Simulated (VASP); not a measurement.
Write the native input for VASP 6.6.1 that does the following.

```yaml
Task: single point
Functional: PBE
Potentials_or_basis: VASP PAW PBE potentials, release 64 (Co, Si)
Cutoff: 520 eV
k_mesh: 8 × 8 × 8
Occupations: gaussian, width 0.1 eV
Spin: no spin polarisation
Dipole_correction: no
k_mesh_for_the_DOS: 12 × 12 × 12
Occupations_for_the_DOS: tetrahedron
Further_INCAR_settings: ALGO = Normal; EDIFF = 1e-06; NBANDS = 36
```

CoSi:

```
Co Si
1.0
     4.43085    0.00000    0.00000
     0.00000    4.43085    0.00000
     0.00000    0.00000    4.43085
Co Si
4 4
Direct
  0.14502 0.14502 0.14502
  0.35498 0.85498 0.64502
  0.64502 0.35498 0.85498
  0.85498 0.64502 0.35498
  0.84316 0.84316 0.84316
  0.65684 0.15684 0.34316
  0.34316 0.65684 0.15684
  0.15684 0.34316 0.65684
```

One way to write it, as run:

POSCAR

```
CoSi
1.0
    4.4308490675      0.0000000000      0.0000000000
    0.0000000000      4.4308490675      0.0000000000
    0.0000000000      0.0000000000      4.4308490675
Co Si
4 4
Direct
    0.1450189122      0.1450189122      0.1450189122
    0.3549810878      0.8549810878      0.6450189122
    0.6450189122      0.3549810878      0.8549810878
    0.8549810878      0.6450189122      0.3549810878
    0.8431597104      0.8431597104      0.8431597104
    0.6568402896      0.1568402896      0.3431597104
    0.3431597104      0.6568402896      0.1568402896
    0.1568402896      0.3431597104      0.6568402896
```

INCAR.step1

```
SYSTEM = CoSi
PREC = Accurate ; ENCUT = 520
EDIFF = 1E-6 ; ISMEAR = 0
SIGMA = 0.1 ; LREAL = .FALSE.
LASPH = .TRUE. ; NELM = 60
ALGO = Normal ; ISIF = 2
LWAVE = .FALSE. ; LCHARG = .TRUE.
LMAXMIX = 4 ; GGA = PE
NBANDS = 36
```

KPOINTS.step1

```
Automatic mesh
0
G
  8 8 8
  0 0 0
```

INCAR.step2

```
SYSTEM = CoSi
PREC = Accurate ; ENCUT = 520
EDIFF = 1E-6 ; ISMEAR = -5
SIGMA = 0.1 ; LREAL = .FALSE.
LASPH = .TRUE. ; NELM = 60
ALGO = Normal ; ISIF = 2
LWAVE = .FALSE. ; LCHARG = .FALSE.
LMAXMIX = 4 ; GGA = PE
LORBIT = 10 ; NBANDS = 36
NEDOS = 1001 ; ICHARG = 11
```

KPOINTS.step2

```
Automatic mesh
0
G
  12 12 12
  0 0 0
```

Potentials or basis: VASP PAW PBE potentials, release 64 (Co, Si).

Run with:

```console
$ cat potpaw_PBE.64/Co/POTCAR potpaw_PBE.64/Si/POTCAR > POTCAR
$ cp INCAR.step1 INCAR
$ cp KPOINTS.step1 KPOINTS
$ mpirun -np 1 vasp_std > vasp.out
$ cp INCAR.step2 INCAR
$ cp KPOINTS.step2 KPOINTS
$ mpirun -np 1 vasp_std > vasp.out
```

It gave:

```
Valence electrons inside the program's atomic spheres : Co 8.62; Si 1.61
```

Caveat: the run has no spin polarisation.

It took 3.6 min on 1 thread of Intel(R) Xeon(R) Platinum 8559C (Emerald Rapids), with other jobs on the host, peak memory 0.4 GiB.
